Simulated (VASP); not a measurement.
# CsPbCl3 (Pm-3m) in VASP: single point with HSE06

Aim: the single point of CsPbCl3 with HSE06.

Everything below comes from runs of VASP 6.6.1. Logs are shortened: lines on timing, memory, paths and dates and some standing lists are left out, and cuts for length are marked.

## 1. The cell of the first run

Symmetry: Pm-3m, No. 221, cubic system. Conventional cell: a = 5.605 Å, b = 5.605 Å, c = 5.605 Å, α = 90.00°, β = 90.00°, γ = 90.00°. Within 3.7 Å of Pb (site symmetry m-3m) lie 6 Cl at 2.80 Å. Within 5.2 Å of Cs (site symmetry m-3m) lie 12 Cl at 3.96 Å and 8 Pb at 4.85 Å. Within 3.7 Å of Cl (site symmetry 4/mmm) lie 2 Pb at 2.80 Å.

## 2. Single point, HSE06

POSCAR

```
CsPbCl3
1.0
    5.6050000000      0.0000000000      0.0000000000
    0.0000000000      5.6050000000      0.0000000000
    0.0000000000      0.0000000000      5.6050000000
Pb Cs Cl
1 1 3
Direct
    0.5000000000      0.5000000000      0.5000000000
    0.0000000000      0.0000000000      0.0000000000
    0.5000000000      0.0000000000      0.5000000000
    0.0000000000      0.5000000000      0.5000000000
    0.5000000000      0.5000000000      0.0000000000
```

INCAR.step1

```
PREC = Accurate
ENCUT = 400
EDIFF = 1E-5
ISMEAR = 0
SIGMA = 0.01
LREAL = F
LASPH = T
NELM = 120
ALGO = Normal
ISIF = 2
LWAVE = T
LCHARG = F
NBANDS = 30
GGA = PE
GGA_COMPAT = F
```

INCAR.step2

```
PREC = Accurate
ENCUT = 400
EDIFF = 1E-6
ISMEAR = 0
SIGMA = 0.01
LREAL = F
LASPH = T
NELM = 120
ALGO = Normal
ISIF = 2
LWAVE = F
LCHARG = F
GGA = PE
LHFCALC = T
HFSCREEN = 0.2079
PRECFOCK = Normal
NBANDS = 30
ISTART = 1
GGA_COMPAT = F
```

KPOINTS

```
Automatic mesh
0
Gamma
  2 2 2
```

Potentials or basis: VASP PAW PBE potentials, release 64 (Pb_d, Cs_sv, Cl).

Launch:

```bash
$ cat potpaw_PBE.64/Pb_d/POTCAR potpaw_PBE.64/Cs_sv/POTCAR potpaw_PBE.64/Cl/POTCAR > POTCAR
$ cp INCAR.step1 INCAR
$ mpirun -np 1 vasp_std > vasp.out
$ cp INCAR.step2 INCAR
$ mpirun -np 1 vasp_std > vasp.out
```

OUTCAR:

```text
PREC = Accurate
   ENCUT = 400
   EDIFF = 1E-6
   ISMEAR = 0
   LREAL = F
   LASPH = T
   NELM = 120
   ISIF = 2
   GGA = PE
   LHFCALC = T
   HFSCREEN = 0.2079
   PRECFOCK = Normal
   ISTART = 1

 ion  position               nearest neighbor table
   1  0.500  0.500  0.500-   3 2.80   4 2.80   5 2.80   5 2.80   3 2.80   4 2.80
   2  0.000  0.000  0.000-
   3  0.500  0.000  0.500-   1 2.80   1 2.80
   4  0.000  0.500  0.500-   1 2.80   1 2.80
   5  0.500  0.500  0.000-   1 2.80   1 2.80

  LATTYP: Found a simple cubic cell.
 ALAT       =     5.6050000000

  Lattice vectors:

 A1 = (   5.6050000000,   0.0000000000,   0.0000000000)
 A2 = (   0.0000000000,   5.6050000000,   0.0000000000)
 A3 = (   0.0000000000,   0.0000000000,   5.6050000000)

Analysis of symmetry for initial positions (statically):
=====================================================================
 Subroutine PRICEL returns:
 Original cell was already a primitive cell.

 Routine SETGRP: Setting up the symmetry group for a
 simple cubic supercell.

 Subroutine GETGRP returns: Found 48 space group operations
 (whereof 48 operations were pure point group operations)
 out of a pool of 48 trial point group operations.

The static configuration has the point symmetry O_h .

Analysis of symmetry for dynamics (positions and initial velocities):
=====================================================================
 Subroutine PRICEL returns:
 Original cell was already a primitive cell.

 Routine SETGRP: Setting up the symmetry group for a
 simple cubic supercell.

 Subroutine GETGRP returns: Found 48 space group operations
 (whereof 48 operations were pure point group operations)
 out of a pool of 48 trial point group operations.

The dynamic configuration has the point symmetry O_h .

 Subroutine INISYM returns: Found 48 space group operations
 (whereof 48 operations are pure point group operations),
 and found     1 'primitive' translations

----------------------------------------------------------------------------------------

                                     Primitive cell

  volume of cell :     176.0868

  direct lattice vectors                    reciprocal lattice vectors
     5.605000000  0.000000000  0.000000000     0.178412132  0.000000000  0.000000000
     0.000000000  5.605000000  0.000000000     0.000000000  0.178412132  0.000000000
     0.000000000  0.000000000  5.605000000     0.000000000  0.000000000  0.178412132

  length of vectors
     5.605000000  5.605000000  5.605000000     0.178412132  0.178412132  0.178412132

  position of ions in fractional coordinates (direct lattice)
     0.500000000  0.500000000  0.500000000
     0.000000000  0.000000000  0.000000000
     0.500000000  0.000000000  0.500000000
     0.000000000  0.500000000  0.500000000
     0.500000000  0.500000000  0.000000000

  ion indices of the primitive-cell ions
   primitive index   ion index
                 1           1
                 2           2
                 3           3
                 4           4
                 5           5

----------------------------------------------------------------------------------------

 KPOINTS: Automatic mesh

Automatic generation of k-mesh.
 Grid dimensions read from file:
 generate k-points for:    2    2    2

 Generating k-lattice:

  Cartesian coordinates                     Fractional coordinates (reciprocal lattice)
     0.089206066  0.000000000  0.000000000     0.500000000  0.000000000  0.000000000
     0.000000000  0.089206066  0.000000000     0.000000000  0.500000000  0.000000000
     0.000000000  0.000000000  0.089206066     0.000000000  0.000000000  0.500000000

  Length of vectors
     0.089206066  0.089206066  0.089206066

  Shift w.r.t. Gamma in fractional coordinates (k-lattice)
     0.000000000  0.000000000  0.000000000

 Subroutine IBZKPT returns following result:
 ===========================================

 Found      4 irreducible k-points:

 Following reciprocal coordinates:
            Coordinates               Weight
  0.000000  0.000000  0.000000      1.000000
  0.500000  0.000000  0.000000      3.000000
  0.500000  0.500000  0.000000      3.000000
  0.500000  0.500000  0.500000      1.000000
   k-points           NKPTS =      4   k-points in BZ     NKDIM =      8   number of bands    NBANDS=     30
   number of dos      NEDOS =    301   number of ions     NIONS =      5
   total plane-waves  NPLWV =  64000
   dimension x,y,z NGX =    40 NGY =   40 NGZ =   40
   dimension x,y,z NGXF=    80 NGYF=   80 NGZF=   80
   ions per type =               1   1   3
   NGX,Y,Z   is equivalent  to a cutoff of  11.86, 11.86, 11.86 a.u.
   NGXF,Y,Z  is equivalent  to a cutoff of  23.73, 23.73, 23.73 a.u.
 SYSTEM =  unknown system
   PREC   = accura    normal or accurate (medium, high low for compatibility)
   ISTART =      1    job   : 0-new  1-cont  2-samecut
   ICHARG =      0    charge: 1-file 2-atom 10-const
   ISPIN  =      1    spin polarized calculation?
   LNONCOLLINEAR =      F non collinear calculations
   LSORBIT =      F    spin-orbit coupling
   LASPH  =      T    aspherical Exc in radial PAW
   ENCUT  =  400.0 eV  29.40 Ry    5.42 a.u.   9.14  9.14  9.14*2*pi/ulx,y,z
   NELM   =    120;   NELMIN=  2; NELMDL=  0     # of ELM steps
   EDIFF  = 0.1E-05   stopping-criterion for ELM
   LREAL  =      F    real-space projection
   EDIFFG = 0.1E-04   stopping-criterion for IOM
   NSW    =      0    number of steps for IOM
   IBRION =     -1    ionic relax: 0-MD 1-quasi-New 2-CG
   NFREE  =      0    steps in history (QN), initial steepest desc. (CG)
   ISIF   =      2    stress and relaxation
   ISYM   =      3    0-nonsym 1-usesym 2-fastsym
   POTIM  = 0.5000    time-step for ionic-motion
   TEBEG  =    0.0;   TEEND  =   0.0 temperature during run
   PSTRESS=    0.0 pullay stress
   NELECT =      44.0000    total number of electrons
   NUPDOWN=      -1.0000    fix difference up-down
   EMIN   =  10.00;   EMAX   =-10.00  energy-range for DOS
   EFERMI =   0.00;   METHOD = LEGACY
   ISMEAR =     0;   SIGMA  =   0.01  broadening in eV -4-tet -1-fermi 0-gaus
   EFERMI_NEDOS =   21; number of points for ismear=-14 and -15
   IALGO  =     38    algorithm
   IMIX   =      1    mixing-type and parameters
     AMIX     =   0.40;   BMIX     =  1.00
     AMIX_MAG =   1.60;   BMIX_MAG =  1.00
  volume/ion in A,a.u.               =      35.22       237.66
  Fermi-wavevector in a.u.,A,eV,Ry     =   1.031138  1.948568 14.466333  1.063245
  Thomas-Fermi vector in A             =   2.165271
   LORBIT       =      0    0 simple, 1 ext, 2 COOP (PROOUT), +10 PAW based schemes
   GGA     = PE    functional components
   LHFCALC =     T    Hartree Fock is set to
   PRECFOCK=normal    Normal, Fast or Accurate (Low or Medium for compatibility)
   ENCUT4O =  -1.0   cutoff for four orbital integrals eV
   NKREDX  =     1    reduce k-point grid by
   NKREDY  =     1    reduce k-point grid by
   NKREDZ  =     1    reduce k-point grid by
   AEXX    =    0.2500 exact exchange contribution
   HFSCREEN=    0.2079 screening length (either q_TF or 0.3 A-1)
   HFSCREENC=   0.2079 screening length for correlation (either q_TF or 0.3 A-1)
   ENCUTFOCK=  -1.0 apply spherical cutoff to Coloumb kernel
   IVDW    =     0    specifies the selected vdW correction
   LEPSILON=     F    determine dielectric tensor
   LRPA    =     F    only Hartree local field effects (RPA)
 non-spin polarized calculation
 Gauss-broadening in eV      SIGMA  =   0.01
  energy-cutoff  :      400.00
  volume of cell :      176.09
 maximum number of plane-waves:      3218
 NGX is ok and might be reduce to    40

 number of electron      43.9999995 magnetization

 Free energy of the ion-electron system (eV)
  ---------------------------------------------------
  ext. energy  EPLUGINS =         0.00000000
  ---------------------------------------------------
  free energy    TOTEN  =       -20.32123668 eV

  energy without entropy =      -20.32123668  energy(sigma->0) =      -20.32123668

 E-fermi :   1.4313     XC(G=0):  -6.5368

 val. band max:        1.3171384428   @ k =   0.5000   0.5000   0.5000
 cond. band min:       4.0101893509   @ k =   0.5000   0.5000   0.5000
 fundamental gap:      2.6930509081
 Fermi energy:         1.4312767171

 k-point     1 :       0.0000    0.0000    0.0000
  band No.  band energies     occupation
      1     -21.6780      2.00000
      2     -17.2412      2.00000
      3     -17.2412      2.00000
      4     -16.9664      2.00000
      5     -16.9664      2.00000
      6     -16.9664      2.00000
      7     -15.4464      2.00000
      8     -14.5108      2.00000
      9     -14.5108      2.00000
     10      -7.4842      2.00000
     11      -7.4842      2.00000
     12      -7.4842      2.00000
     13      -5.6693      2.00000
     14      -3.8888      2.00000
     15      -3.8888      2.00000
     16      -3.8888      2.00000
     17      -1.7825      2.00000
     18      -1.7825      2.00000
     19      -1.7825      2.00000
     20      -1.6482      2.00000
     21      -1.6482      2.00000
     22      -1.6482      2.00000
     23       5.4697      0.00000
     24       6.4217      0.00000
     25       6.4217      0.00000
     26       7.3890      0.00000
     27       7.3890      0.00000
     28       7.3890      0.00000
     29       8.5453      0.00000
     30       8.5453      0.00000

 k-point     2 :       0.5000    0.0000    0.0000
  band No.  band energies     occupation
      1     -21.6754      2.00000
      2     -17.2409      2.00000
      3     -17.1314      2.00000
      4     -16.9683      2.00000
      5     -16.9683      2.00000
      6     -16.9664      2.00000
      7     -15.1620      2.00000
      8     -14.9930      2.00000
      9     -14.5086      2.00000
     10      -7.4587      2.00000
     11      -7.4580      2.00000
     12      -7.4580      2.00000
     13      -6.8282      2.00000
     14      -3.7988      2.00000
     15      -3.7988      2.00000
     16      -2.3513      2.00000
     17      -1.8940      2.00000
     18      -1.8875      2.00000
     19      -1.8875      2.00000
     20      -1.7718      2.00000
     21      -1.7718      2.00000
     22      -0.5979      2.00000
     23       5.1649      0.00000
     24       6.8641      0.00000
     25       7.3887      0.00000
     26       7.6073      0.00000
     27       7.6073      0.00000
     28       7.7643      0.00000
     29       7.9739      0.00000
     30       9.1241      0.00000

 k-point     3 :       0.5000    0.5000    0.0000
  band No.  band energies     occupation
      1     -21.6732      2.00000
      2     -17.1909      2.00000
      3     -17.0562      2.00000
      4     -16.9702      2.00000
      5     -16.9682      2.00000
      6     -16.9682      2.00000
      7     -14.9957      2.00000
      8     -14.9957      2.00000
      9     -14.8458      2.00000
     10      -7.7097      2.00000
     11      -7.4976      2.00000
     12      -7.4976      2.00000
     13      -7.4395      2.00000
     14      -3.6351      2.00000
     15      -2.6280      2.00000
     16      -2.0008      2.00000
     17      -2.0008      2.00000
     18      -1.9774      2.00000
     19      -1.9774      2.00000
     20      -1.8672      2.00000
     21      -1.3265      2.00000
     22       0.3991      2.00000
     23       4.6285      0.00000
     24       4.6285      0.00000
     25       7.1744      0.00000
     26       7.6303      0.00000
     27       7.9964      0.00000
     28       8.3773      0.00000
     29       8.5606      0.00000
     30       8.5606      0.00000

 k-point     4 :       0.5000    0.5000    0.5000
  band No.  band energies     occupation
      1     -21.6715      2.00000
      2     -17.0562      2.00000
      3     -17.0562      2.00000
      4     -16.9702      2.00000
      5     -16.9702      2.00000
      6     -16.9702      2.00000
      7     -14.9899      2.00000
      8     -14.9899      2.00000
      9     -14.9899      2.00000
     10      -8.4945      2.00000
     11      -7.5417      2.00000
     12      -7.5417      2.00000
     13      -7.5417      2.00000
     14      -2.3938      2.00000
     15      -2.3938      2.00000
     16      -2.3938      2.00000
     17      -1.8616      2.00000
     18      -1.8616      2.00000
     19      -1.3161      2.00000
     20      -1.3161      2.00000
     21      -1.3160      2.00000
     22       1.3171      2.00000
     23       4.0102      0.00000
     24       4.0102      0.00000
     25       4.0102      0.00000
     26       7.2894      0.00000
     27       7.8121      0.00000
     28       7.8121      0.00000
     29       7.8121      0.00000
     30       9.1053      0.00000

------------------------ aborting loop because EDIFF is reached ----------------------------------------

  FORCE on cell =-STRESS in cart. coord.  units (eV):
  Direction    XX          YY          ZZ          XY          YZ          ZX
  --------------------------------------------------------------------------------------
  -------------------------------------------------------------------------------------
  Total        2.7955047      2.7955047      2.7955047     -0.0000000     -0.0000000      0.0000000
  in kB       25.4357158     25.4357158     25.4357158     -0.0000000     -0.0000000      0.0000000
  external PRESSURE =      25.4357158 kB  Pullay stress =       0.0000000 kB

 VOLUME and BASIS-vectors are now :
 -----------------------------------------------------------------------------
  energy-cutoff  :      400.00
  volume of cell :      176.09
      direct lattice vectors                 reciprocal lattice vectors
     5.605000000  0.000000000  0.000000000     0.178412132  0.000000000  0.000000000
     0.000000000  5.605000000  0.000000000     0.000000000  0.178412132  0.000000000
     0.000000000  0.000000000  5.605000000     0.000000000  0.000000000  0.178412132

 POSITION                                       TOTAL-FORCE (eV/Angst)
 -----------------------------------------------------------------------------------
      2.80250      2.80250      2.80250         0.000000      0.000000      0.000000
      0.00000      0.00000      0.00000         0.000000      0.000000      0.000000
      2.80250      0.00000      2.80250         0.000000      0.000000      0.000000
      0.00000      2.80250      2.80250         0.000000      0.000000      0.000000
      2.80250      2.80250      0.00000         0.000000      0.000000      0.000000
 -----------------------------------------------------------------------------------
    total drift:                               -0.000008     -0.000005     -0.000004

  FREE ENERGIE OF THE ION-ELECTRON SYSTEM (eV)
  ---------------------------------------------------
  free  energy   TOTEN  =       -20.3212366815 eV

  energy  without entropy=      -20.3212366815  energy(sigma->0) =      -20.32123668
```

Wall time 3.8 min (1 thread of Intel Xeon 8481C, shared host); peak memory 0.36 GiB.

What came out:

* Free energy: -20.3212 eV
* Pressure: 2.5 GPa
* Band gap on the k mesh: 2.69 eV

Levels at points of the mesh, in eV from the valence-band top:
```
           k point  band 19  band 20  band 21  band 22  band 23  band 24  band 25  band 26
(0.00, 0.00, 0.00)    -3.10    -2.97    -2.97    -2.97     4.15     5.10     5.10     6.07
(0.50, 0.00, 0.00)    -3.20    -3.09    -3.09    -1.92     3.85     5.55     6.07     6.29
(0.50, 0.50, 0.00)    -3.29    -3.18    -2.64    -0.92     3.31     3.31     5.86     6.31
(0.50, 0.50, 0.50)    -2.63    -2.63    -2.63     0.00     2.69     2.69     2.69     5.97
```

Caveat: the k points lie up to 0.56 Å⁻¹ apart; the PAW data sets were made with another functional, which shifts forces and pressure a little; spin-orbit coupling is left out, which moves the levels of the heavy elements. A k mesh can miss the band edges.
